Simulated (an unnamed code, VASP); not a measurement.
Two plane-wave programs on BaCa2P2

```
Ba Ca P
1.0
     8.48956    0.00000    0.00000
     0.00000    8.48956    0.00000
     0.00000    0.00000    3.73833
Ba Ca P
2 4 4
Direct
  0.00000 0.00000 0.00000
  0.50000 0.50000 0.00000
  0.13656 0.63656 0.50000
  0.36344 0.13656 0.50000
  0.86344 0.36344 0.50000
  0.63656 0.86344 0.50000
  0.33951 0.83951 0.00000
  0.16049 0.33951 0.00000
  0.66049 0.16049 0.00000
  0.83951 0.66049 0.00000
```

Alike in both runs: functional PBE; k mesh 2 × 2 × 4; occupations gaussian, width 0.1 eV; no spin polarisation.

The unnamed code relaxed the structure, and its values are those at the end. VASP's run is a single point on that final structure, the one shown.

|  | VASP | unnamed code |
| --- | --- | --- |
| version | VASP 6.6.1 | unnamed code |
| potentials or method | VASP PAW PBE potentials, release 64 (Ba_sv, Ca_sv, P) | scalar-relativistic, plane waves, PAW |
| plane-wave cutoff (eV) | 520 | 420 |
| valence electrons in the cell | 80 | 80 |

|  | VASP | unnamed code | unnamed code less VASP |
| --- | --- | --- | --- |
| gap on the k mesh at the Fermi level (eV) | none | none | - |
| pressure (GPa) | 0.5 | 0.1 | -0.38 |
| rms of the force components (eV/Å) | 0.009 | 0.002 | -0.0069 |

A gap of «none» marks a metal or a gap that the smearing closes.

The k mesh is coarse, so the values compare programs but aren't converged. Neither program's run includes spin-orbit coupling.

How long it took:

|  | unnamed code | VASP |
| --- | --- | --- |
| wall time | 128 s | not given |
| run on | 1 thread | 1 core |
| processor | Arm Neoverse V1 | Intel Xeon 6975P-C (Granite Rapids) |
| launch command | `dft run input.yaml --threads 1 --pin off --max-ram 2560MiB --backend cpu --events-out ev --progress --plain --runs-dir out` | `mpirun -np 1 vasp_std > vasp.out` |

Each run was timed once on a host shared with other jobs, which can slow it. The unnamed code's time covers its whole relaxation, of 10 steps. The unnamed code was a development build. These times show the scale of the cost.
